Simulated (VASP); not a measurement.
Write the native input for VASP 6.6.1 that does the following.

| Quantity | Value |
| --- | --- |
| Task | relaxation of shape and atoms at fixed volume |
| Functional | PBE |
| Potentials or basis | VASP PAW PBE potentials, release 64 (Li_sv, Cl) |
| Cutoff | 600 eV |
| k mesh | 4 × 4 × 6 |
| Occupations | gaussian, width 0.02 eV |
| Spin | no spin polarisation |
| Dipole correction | no |
| Further INCAR settings | ALGO = Normal; EDIFF = 1e-07; IBRION = 2; EDIFFG = -0.01; NSW = 50; ISIF = 4 |

The structure of LiCl lies in POSCAR:

```
LiCl
1.0
    6.7194374842      0.0000000000      0.0000000000
    0.0000000000      6.7194374842      0.0000000000
    0.0000000000      0.0000000000      3.5655061521
Li Cl
4 4
Direct
    0.6621108273      0.6621108273      0.5000000000
    0.1621108273      0.8378891727      0.2500000000
    0.3378891727      0.3378891727      0.0000000000
    0.8378891727      0.1621108273      0.7500000000
    0.8293504099      0.8293504099      0.0000000000
    0.3293504099      0.6706495901      0.7500000000
    0.1706495901      0.1706495901      0.5000000000
    0.6706495901      0.3293504099      0.2500000000
```

These files were run (other wordings do the same):

INCAR

```
PREC = Accurate ; ENCUT = 600
EDIFF = 1E-7 ; ISMEAR = 0
SIGMA = 0.02 ; LREAL = False
LASPH = True ; NELM = 60
ALGO = Normal ; ISIF = 4
LWAVE = False ; LCHARG = False
GGA = PE ; IBRION = 2
NSW = 50 ; EDIFFG = -0.01
```

KPOINTS

```
regular mesh
0
Gamma
  4 4 6
```

Potentials or basis: VASP PAW PBE potentials, release 64 (Li_sv, Cl).

Run with:

```console
$ cat potpaw_PBE.64/Li_sv/POTCAR potpaw_PBE.64/Cl/POTCAR > POTCAR
$ mpirun -np 1 vasp_std > vasp.out
```

Results of the run:

| Quantity | Value |
| --- | --- |
| Pressure after relaxing | 0.8 GPa |
| Largest force after relaxing | 0.003 eV/Å |
| Band gap on the k mesh | 5.77 eV (least direct gap 5.83 eV) |

Caveat: the cutoff is under 1.25 times the usual one of these potentials, so pressure, stress and relaxed cells hold a basis-set (Pulay) error; the relaxation stopped at its first step, so nothing moved.

It took 85 s on 1 thread of Intel(R) Xeon(R) 6975P-C (Granite Rapids), on a shared host, peak memory 0.3 GiB.
